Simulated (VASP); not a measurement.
CdAu, 2 atoms in the cell. It takes space group Pm-3m (No. 221, cubic). Conventional cell: a = 3.317 Å, b = 3.317 Å, c = 3.317 Å, α = 90.00°, β = 90.00°, γ = 90.00°. Cd (site symmetry m-3m) has 8 Au at 2.87 Å and 6 Cd at 3.32 Å within 3.8 Å. Au (site symmetry m-3m) has 8 Cd at 2.87 Å and 6 Au at 3.32 Å within 3.8 Å. 

| Quantity | Value |
| --- | --- |
| Program | VASP 6.6.1 |
| Task | single point |
| Functional | PBEsol |
| Potentials or basis | VASP PAW PBE potentials, release 64 (Cd, Au) |
| Cutoff | 500 eV |
| k mesh | 10 × 10 × 10 |
| Occupations | fermi-dirac, width 0.1 eV |
| Spin | no spin polarisation |
| Dipole correction | no |
| Further INCAR settings | ALGO = Normal; EDIFF = 1e-06; NBANDS = 18 |

Potentials or basis: VASP PAW PBE potentials, release 64 (Cd, Au).

Launch:

```bash
$ cat potpaw_PBE.64/Cd/POTCAR potpaw_PBE.64/Au/POTCAR > POTCAR
$ mpirun -np 1 vasp_std > vasp.out
```

Hardware: 1 thread of Intel(R) Xeon(R) Processor (Emerald Rapids), on a shared host.

Problem. Estimate the wall time of this run.

Solution. It took 14 s on 1 thread of Intel(R) Xeon(R) Processor (Emerald Rapids), on a shared host, peak memory 0.16 GiB. Counts: scf iterations 12, k points 56.
